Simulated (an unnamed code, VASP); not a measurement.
Bi in VASP and in the unnamed code

```xyz
2
Lattice="2.2730 1.3123 3.9145 -2.2730 1.3123 3.9145 0.0000 -2.6246 3.9145" Properties=species:S:1:pos:R:3 pbc="T T T"
Bi    0.0000    0.0000    2.7467
Bi    0.0000    0.0000    8.9967
```

Change from the starting cell: zz strain of -1 %, crystal datasets.

Alike in both runs: task electric field gradients; functional PBE; k mesh 11 × 11 × 11; occupations fermi-dirac, width 0.03 eV; no spin polarisation.

|  | VASP | unnamed code |
| --- | --- | --- |
| version | VASP 6.6.1 | unnamed code |
| potentials or method | VASP PAW PBE potentials, release 64 (Bi_d), cutoff 400 eV | all-electron PAW with datasets made for the crystal, scalar-relativistic |

```csv
,VASP,unnamed code,unnamed code less VASP
pressure (GPa),2.1,2.3,+0.11
"traceless stress, the component that is largest in VASP (GPa)",0.20,0.20,+0.002
rms of the force components (eV/Å),0.149,0.145,-0.0040
size of Vzz on the site where it differs most (V/Å²),41.0,43.3,+2.26
```

Atom by atom the forces differ by 0.004 eV/Å (rms over components). The unnamed code ran all-electron here, and VASP with PAW potentials.

Spin-orbit coupling is off throughout.

Run times:

|  | VASP | unnamed code |
| --- | --- | --- |
| wall time | not given | 10 s |
| run on | 1 core | 1 thread |
| processor | Intel Xeon 8259CL | Intel Xeon 6975P-C (Granite Rapids) |
| launch command | `mpirun -np 1 vasp_std > vasp.out` | `dft run input.yaml --threads 1 --pin off --max-ram 3072MiB --backend cpu --events-out ev --progress --plain --runs-dir out` |

Each run was timed once on a shared host, so it is rough. A time includes anything else that the run computed. The unnamed code was a development build. These times show the scale of the cost.
